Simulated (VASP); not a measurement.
# NaCl (Fm-3m) in VASP: notebook, part 2 of 2

VASP 6.6.1. Earlier steps stand in the parts before.

### Step 4. Relaxation of cell and atoms, LDA, target pressure 18 GPa, at which the enthalpy is minimised

This run uses another cell than the first one, of 15.33 Å³/atom.

INCAR

```
SYSTEM = NaCl
PREC = Accurate
ENCUT = 500
EDIFF = 1E-7
ISMEAR = 0
SIGMA = 0.02
LREAL = .FALSE.
LASPH = .TRUE.
NELM = 120
ALGO = Normal
ISIF = 3
LWAVE = .FALSE.
LCHARG = .FALSE.
IBRION = 2
NSW = 70
EDIFFG = -0.004
PSTRESS = 180.0
GGA_COMPAT = .FALSE.
NELMIN = 4
```

KPOINTS

```
Automatic mesh
0
G
  12 12 12
  0 0 0
```

POSCAR

```
NaCl
1.0
    0.0000000000      2.4841686400      2.4841686400
    2.4841686400      0.0000000000      2.4841686400
    2.4841686400      2.4841686400      0.0000000000
Na Cl
1 1
Direct
    0.0000000000      0.0000000000      0.0000000000
    0.5000000000      0.5000000000      0.5000000000
```

Potentials or basis: VASP PAW LDA potentials, release 64 (Na_pv, Cl).

Launch:

```
$ cat potpaw_LDA.64/Na_pv/POTCAR potpaw_LDA.64/Cl/POTCAR > POTCAR
$ mpirun -np 1 vasp_std > vasp.out
```

OUTCAR:

```text
SYSTEM = NaCl
   PREC = Accurate
   ENCUT = 500
   EDIFF = 1E-7
   ISMEAR = 0
   LREAL = .FALSE.
   LASPH = .TRUE.
   NELM = 120
   ISIF = 3
   IBRION = 2
   NSW = 70
   EDIFFG = -0.004
   PSTRESS = 180.0
   NELMIN = 4

 ion  position               nearest neighbor table
   1  0.000  0.000  0.000-   2 2.48   2 2.48   2 2.48   2 2.48   2 2.48   2 2.48
   2  0.500  0.500  0.500-   1 2.48   1 2.48   1 2.48   1 2.48   1 2.48   1 2.48

  LATTYP: Found a face centered cubic cell.
 ALAT       =     4.9683372800

  Lattice vectors:

 A1 = (   0.0000000000,   2.4841686400,   2.4841686400)
 A2 = (   2.4841686400,   0.0000000000,   2.4841686400)
 A3 = (   2.4841686400,   2.4841686400,   0.0000000000)

Analysis of symmetry for initial positions (statically):
=====================================================================
 Subroutine PRICEL returns:
 Original cell was already a primitive cell.

 Routine SETGRP: Setting up the symmetry group for a
 face centered cubic supercell.

 Subroutine GETGRP returns: Found 48 space group operations
 (whereof 48 operations were pure point group operations)
 out of a pool of 48 trial point group operations.

The static configuration has the point symmetry O_h .

Analysis of symmetry for dynamics (positions and initial velocities):
[... 171 lines left out ...]
  external PRESSURE =       1.1281221 kB  Pullay stress =     180.0000000 kB
[... 63 lines left out ...]
--------------------------------------- Ionic step        3  -------------------------------------------

 number of electron      14.0000006 magnetization

 Free energy of the ion-electron system (eV)
  ---------------------------------------------------
  ext. energy  EPLUGINS =         0.00000000
  ---------------------------------------------------
  free energy    TOTEN  =        -6.95218760 eV

  energy without entropy =       -6.95218760  energy(sigma->0) =       -6.95218760

 E-fermi :   2.0521     XC(G=0): -10.4679

 val. band max:        1.9565215793   @ k =   0.0000   0.0000   0.0000
 cond. band min:       8.5865331274   @ k =   0.0000   0.0000   0.0000
 fundamental gap:      6.6300115481
 Fermi energy:         2.0521242889

 k-point     1 :       0.0000    0.0000    0.0000
  band No.  band energies     occupation
      1     -18.5163      2.00000
      2     -18.5163      2.00000
      3     -18.5163      2.00000
      4     -11.8998      2.00000
      5       1.9565      2.00000
      6       1.9565      2.00000
      7       1.9565      2.00000
      8       8.5865      0.00000
      9      12.9134      0.00000
     10      12.9134      0.00000
     11      12.9134      0.00000
[... 309 lines left out ...]
 k-point    24 :      -0.4167    0.1667    0.0000
  band No.  band energies     occupation
      1     -18.6649      2.00000
      2     -18.5476      2.00000
      3     -18.5295      2.00000
      4     -10.8308      2.00000
      5      -1.2682      2.00000
      6       0.6968      2.00000
      7       1.2553      2.00000
      8      10.3319      0.00000
      9      12.5990      0.00000
     10      14.1697      0.00000
     11      14.5159      0.00000

 [... further k-points ...]

------------------------ aborting loop because EDIFF is reached ----------------------------------------

  FORCE on cell =-STRESS in cart. coord.  units (eV):
  Direction    XX          YY          ZZ          XY          YZ          ZX
  --------------------------------------------------------------------------------------
  -------------------------------------------------------------------------------------
  Total        3.4491703      3.4491703      3.4491703      0.0000000      0.0000000      0.0000000
  in kB      180.0536420    180.0536420    180.0536420      0.0000000      0.0000000      0.0000000
  external PRESSURE =       0.0536420 kB  Pullay stress =     180.0000000 kB
[... 21 lines left out ...]
  energy  without entropy=       -6.9521875989  energy(sigma->0) =       -6.95218760

  enthalpy is  TOTEN    =        -3.5040448578 eV   P V=        3.4481427411

 reached required accuracy - stopping structural energy minimisation
```

CONTCAR:

```text
NaCl
   1.00000000000000
     0.0000000000000000    2.4850269661057252    2.4850269661057252
     2.4850269661057252    0.0000000000000000    2.4850269661057252
     2.4850269661057252    2.4850269661057252   -0.0000000000000000
  Na              Cl
     1     1
Direct
     0.0000000000000000    0.0000000000000000    0.0000000000000000
     0.5000000000000000    0.5000000000000000    0.5000000000000000

  0.00000000E+00  0.00000000E+00  0.00000000E+00
  0.00000000E+00  0.00000000E+00  0.00000000E+00
```

It took 46 s on 1 thread of Intel Xeon (Emerald Rapids), shared host; peak memory 0.15 GiB.

What came out:

```
Free energy                                                : -6.9522 eV
Relaxed volume                                             : 15.35 Å³/atom
Relaxed cell                                               : a = 3.514 Å, b = 3.514 Å, c = 3.514 Å, α = 60.00°, β = 60.00°, γ = 60.00°
Space group after relaxing (to 0.1 Å)                      : Fm-3m (No. 225)
Energy change on relaxing (the run minimises the enthalpy) : -1.8 meV/atom
Ionic steps                                                : 3
Pressure after relaxing                                    : 18.0 GPa
Band gap on the k mesh                                     : 6.63 eV
```

Step by step:
| step | energy change (eV) | largest force (eV/Å) | pressure (GPa) | volume (Å³) |
| --- | --- | --- | --- | --- |
| 1 | 0.0000 | 0.0000 | 18.11 | 30.66 |
| 2 | -0.0054 | 0.0000 | 17.93 | 30.71 |
| 3 | -0.0036 | 0.0000 | 18.01 | 30.69 |

Final structure:
```
Na Cl
1.0
     0.00000    2.48503    2.48503
     2.48503    0.00000    2.48503
     2.48503    2.48503    0.00000
Na Cl
1 1
Cartesian
  0.0000 0.0000 0.0000
  2.4850 2.4850 2.4850
```

Caveat: the cell is relaxed towards a set pressure, so the run minimises the enthalpy, not the energy. A k mesh can miss the band edges.

### Step 5. Relaxation of cell and atoms, LDA, target pressure 45 GPa, at which the enthalpy is minimised

This run uses another cell than the first one, of 12.79 Å³/atom.

INCAR

```
SYSTEM = NaCl
  ALGO = Normal
  EDIFF = 1E-7
  EDIFFG = -0.004
  ENCUT = 500
  GGA_COMPAT = .FALSE.
  IBRION = 2
  ISIF = 3
  ISMEAR = 0
  LASPH = .TRUE.
  LCHARG = .FALSE.
  LREAL = .FALSE.
  LWAVE = .FALSE.
  NELM = 120
  NELMIN = 4
  NSW = 70
  PREC = Accurate
  PSTRESS = 450.0
  SIGMA = 0.02
```

KPOINTS

```
k-points
0
G
  12 12 12
  0 0 0
```

POSCAR

```
NaCl
1.0
    0.0000000000      2.3387353331      2.3387353331
    2.3387353331      0.0000000000      2.3387353331
    2.3387353331      2.3387353331      0.0000000000
Na Cl
1 1
Direct
    0.0000000000      0.0000000000      0.0000000000
    0.5000000000      0.5000000000      0.5000000000
```

Potentials or basis: VASP PAW LDA potentials, release 64 (Na_pv, Cl).

Launch:

```
$ cat potpaw_LDA.64/Na_pv/POTCAR potpaw_LDA.64/Cl/POTCAR > POTCAR
$ mpirun -np 1 vasp_std > vasp.out
```

OUTCAR:

```text
SYSTEM = NaCl
   EDIFF = 1E-7
   EDIFFG = -0.004
   ENCUT = 500
   IBRION = 2
   ISIF = 3
   ISMEAR = 0
   LASPH = .TRUE.
   LREAL = .FALSE.
   NELM = 120
   NELMIN = 4
   NSW = 70
   PREC = Accurate
   PSTRESS = 450.0

 ion  position               nearest neighbor table
   1  0.000  0.000  0.000-   2 2.34   2 2.34   2 2.34   2 2.34   2 2.34   2 2.34
   2  0.500  0.500  0.500-   1 2.34   1 2.34   1 2.34   1 2.34   1 2.34   1 2.34

  LATTYP: Found a face centered cubic cell.
 ALAT       =     4.6774706662

  Lattice vectors:

 A1 = (   0.0000000000,   2.3387353331,   2.3387353331)
 A2 = (   2.3387353331,   0.0000000000,   2.3387353331)
 A3 = (   2.3387353331,   2.3387353331,   0.0000000000)

Analysis of symmetry for initial positions (statically):
=====================================================================
 Subroutine PRICEL returns:
 Original cell was already a primitive cell.

 Routine SETGRP: Setting up the symmetry group for a
 face centered cubic supercell.

 Subroutine GETGRP returns: Found 48 space group operations
 (whereof 48 operations were pure point group operations)
 out of a pool of 48 trial point group operations.

The static configuration has the point symmetry O_h .

Analysis of symmetry for dynamics (positions and initial velocities):
[... 170 lines left out ...]
  external PRESSURE =       3.9616445 kB  Pullay stress =     450.0000000 kB
[... 63 lines left out ...]
--------------------------------------- Ionic step        3  -------------------------------------------

 number of electron      14.0000003 magnetization

 Free energy of the ion-electron system (eV)
  ---------------------------------------------------
  ext. energy  EPLUGINS =         0.00000000
  ---------------------------------------------------
  free energy    TOTEN  =        -6.01218918 eV

  energy without entropy =       -6.01218918  energy(sigma->0) =       -6.01218918

 E-fermi :   4.0057     XC(G=0): -11.3726

 val. band max:        3.9211433117   @ k =   0.0000   0.0000   0.0000
 cond. band min:      10.2492886481   @ k =   0.5000   0.5000   0.0000
 fundamental gap:      6.3281453363
 Fermi energy:         4.0056618315

 k-point     1 :       0.0000    0.0000    0.0000
  band No.  band energies     occupation
      1     -16.7355      2.00000
      2     -16.7355      2.00000
      3     -16.7355      2.00000
      4     -10.8928      2.00000
      5       3.9211      2.00000
      6       3.9211      2.00000
      7       3.9211      2.00000
      8      11.9268      0.00000
      9      14.6749      0.00000
     10      14.6749      0.00000
     11      14.6749      0.00000
[... 309 lines left out ...]
 k-point    24 :      -0.4167    0.1667    0.0000
  band No.  band energies     occupation
      1     -17.0440      2.00000
      2     -16.7966      2.00000
      3     -16.7598      2.00000
      4      -9.2178      2.00000
      5      -0.2198      2.00000
      6       2.2269      2.00000
      7       2.9374      2.00000
      8      12.5526      0.00000
      9      14.8204      0.00000
     10      16.5201      0.00000
     11      17.7691      0.00000

 [... further k-points ...]

------------------------ aborting loop because EDIFF is reached ----------------------------------------

  FORCE on cell =-STRESS in cart. coord.  units (eV):
  Direction    XX          YY          ZZ          XY          YZ          ZX
  --------------------------------------------------------------------------------------
  -------------------------------------------------------------------------------------
  Total        7.2006647      7.2006647      7.2006647      0.0000000      0.0000000     -0.0000000
  in kB      450.0472681    450.0472681    450.0472681      0.0000000      0.0000000     -0.0000000
  external PRESSURE =       0.0472681 kB  Pullay stress =     450.0000000 kB
[... 21 lines left out ...]
  energy  without entropy=       -6.0121891752  energy(sigma->0) =       -6.01218918

  enthalpy is  TOTEN    =         1.1877192226 eV   P V=        7.1999083978

 reached required accuracy - stopping structural energy minimisation
```

OSZICAR:

```text
N       E                     dE             d eps       ncg     rms          rms(c)
DAV:   1     0.966841324502E+02    0.96684E+02   -0.74967E+03  1599   0.143E+03
DAV:   2    -0.656254003951E+00   -0.97340E+02   -0.91488E+02  1739   0.321E+02
DAV:   3    -0.617070244880E+01   -0.55144E+01   -0.54914E+01  1932   0.756E+01
[... 20 lines left out ...]
DAV:   2    -0.601229482719E+01    0.37836E-03   -0.50382E-04  1737   0.304E-01    0.643E-02
DAV:   3    -0.601219768543E+01    0.97142E-04   -0.18868E-04  1797   0.191E-01    0.299E-02
DAV:   4    -0.601218939411E+01    0.82913E-05   -0.77564E-06  1917   0.354E-02    0.305E-03
DAV:   5    -0.601218918403E+01    0.21008E-06   -0.86616E-07  1749   0.827E-03    0.167E-03
DAV:   6    -0.601218917520E+01    0.88276E-08   -0.17644E-08   855   0.203E-03
   3 F= 0.11877192E+01 E0= 0.11877192E+01  d E =-.605962E-04
```

CONTCAR:

```text
NaCl
   1.00000000000000
    -0.0000000000000000    2.3402648767554055    2.3402648767554051
     2.3402648767554051   -0.0000000000000000    2.3402648767554051
     2.3402648767554051    2.3402648767554055    0.0000000000000000
  Na              Cl
     1     1
Direct
     0.0000000000000000    0.0000000000000000    0.0000000000000000
     0.5000000000000000    0.5000000000000000    0.5000000000000000

  0.00000000E+00  0.00000000E+00  0.00000000E+00
  0.00000000E+00  0.00000000E+00  0.00000000E+00
```

Run time: 36 s. Hardware: 1 thread of Intel Xeon 8481C, shared host; peak memory 0.13 GiB.

Results:

```yaml
Free_energy: -6.0122 eV
Relaxed_volume: 12.82 Å³/atom
Relaxed_cell: a = 3.310 Å, b = 3.310 Å, c = 3.310 Å, α = 60.00°, β = 60.00°, γ = 60.00°
Space_group_after_relaxing_to_0.1_Å: Fm-3m (No. 225)
Energy_change_on_relaxing_the_run_minimises_the_enthalpy: -7.1 meV/atom
Ionic_steps: 3
Pressure_after_relaxing: 45.0 GPa
Band_gap_on_the_k_mesh: 6.33 eV (least direct gap 7.74 eV)
```

Step by step:
```
step  energy change (eV)  largest force (eV/Å)  pressure (GPa)  volume (Å³)
   1              0.0000                0.0000           45.40        25.58
   2             -0.0329                0.0000           44.44        25.70
   3             -0.0142                0.0000           45.00        25.63
```

Final structure:
```
Na Cl
1.0
     0.00000    2.34026    2.34026
     2.34026    0.00000    2.34026
     2.34026    2.34026    0.00000
Na Cl
1 1
Direct
  0.00000 0.00000 0.00000
  0.50000 0.50000 0.50000
```

Levels at points of the mesh, in eV from the valence-band top:
| k point | band 3 | band 4 | band 5 | band 6 | band 7 | band 8 | band 9 | band 10 | band 11 |
| --- | --- | --- | --- | --- | --- | --- | --- | --- | --- |
| (0.00, 0.00, 0.00) | -20.66 | -14.81 | 0.00 | 0.00 | 0.00 | 8.01 | 10.75 | 10.75 | 10.75 |
| (0.50, 0.00, 0.00) | -20.67 | -13.15 | -4.53 | -0.87 | -0.87 | 7.60 | 11.72 | 11.72 | 15.36 |
| (0.50, 0.50, 0.00) | -20.73 | -13.26 | -3.82 | -1.41 | -1.41 | 6.33 | 8.68 | 15.80 | 16.94 |

Caveat: the cell is relaxed towards a set pressure, so the run minimises the enthalpy, not the energy. A k mesh can miss the band edges.

### Step 6. Overview

| task | cell | gap on the mesh (eV) | pressure (GPa) |
| --- | --- | --- | --- |
| single point | a = 3.862 Å, angles 60.0°, 2 atoms | 5.09 | 0.0 |
| relaxation of cell and atoms | relaxed to 18 GPa from a = 3.404 Å, angles 60.0°, 2 atoms | 6.63 | 18.0 |
| relaxation of cell and atoms | relaxed to 18 GPa from a = 3.513 Å, angles 60.0°, 2 atoms | 6.63 | 18.0 |
| relaxation of cell and atoms | relaxed to 45 GPa from a = 3.307 Å, angles 60.0°, 2 atoms | 6.33 | 45.0 |

Alike in all rows: level LDA; potentials or basis VASP PAW LDA potentials, release 64 (Na_pv, Cl); no spin polarisation; k mesh 12 × 12 × 12; cutoff (eV) 500; smearing gaussian 0.02 eV.

Caveats: the cell is relaxed towards a set pressure, so the run minimises the enthalpy, not the energy (at least some runs).

Absolute energies hang on the potentials; compare differences alone.
